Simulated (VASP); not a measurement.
A run of VASP 6.6.1:

The input INCAR:

```
SYSTEM = ZrO2
PREC     = Accurate       ! precision mode
ENCUT    = 600            ! plane-wave cutoff, eV
EDIFF    = 1E-6           ! SCF threshold, eV
ISMEAR   = -1             ! smearing method
SIGMA    = 0.05           ! smearing width, eV
LREAL    = .False.        ! projectors in reciprocal space
LASPH    = .True.         ! aspherical terms in the spheres
NELM     = 120            ! most SCF steps
ALGO     = Normal         ! electronic algorithm
ISIF     = 2              ! what is computed and relaxed
LWAVE    = .False.        ! write WAVECAR
LCHARG   = .False.        ! write CHGCAR
GGA      = CA             ! functional
NBANDS   = 33             ! bands
GGA_COMPAT= .False.
```

File KPOINTS:

```
Automatic mesh
0
Gamma
  9 9 9
  0 0 0
```

Contents of POSCAR:

```
ZrO2
1.0
   -2.0208979526      2.0208979526      5.3812909834
    2.0208979526     -2.0208979526      5.3812909834
    2.0208979526      2.0208979526     -5.3812909834
Zr O
2 4
Direct
    0.7500000000      0.2500000000      0.5000000000
    0.0000000000      0.0000000000      0.0000000000
    0.5483924700      0.0483924700      0.5000000000
    0.9516075300      0.4516075300      0.5000000000
    0.2016075300      0.2016075300      0.0000000000
    0.7983924700      0.7983924700      0.0000000000
```

Potentials or basis: VASP PAW LDA potentials, release 64 (Zr_sv, O).

The run is started by

```bash
$ cat potpaw_LDA.64/Zr_sv/POTCAR potpaw_LDA.64/O/POTCAR > POTCAR
$ mpirun -np 1 vasp_std > vasp.out
```

Hardware: 1 thread of Oxide Virtual Turin-like Processor, on a shared host.

Task: Estimate the wall time of this run.

Result: Wall time 15 min on 1 thread of Oxide Virtual Turin-like Processor (shared host), peak memory 0.37 GiB. Counts: scf iterations 13, k points 75.
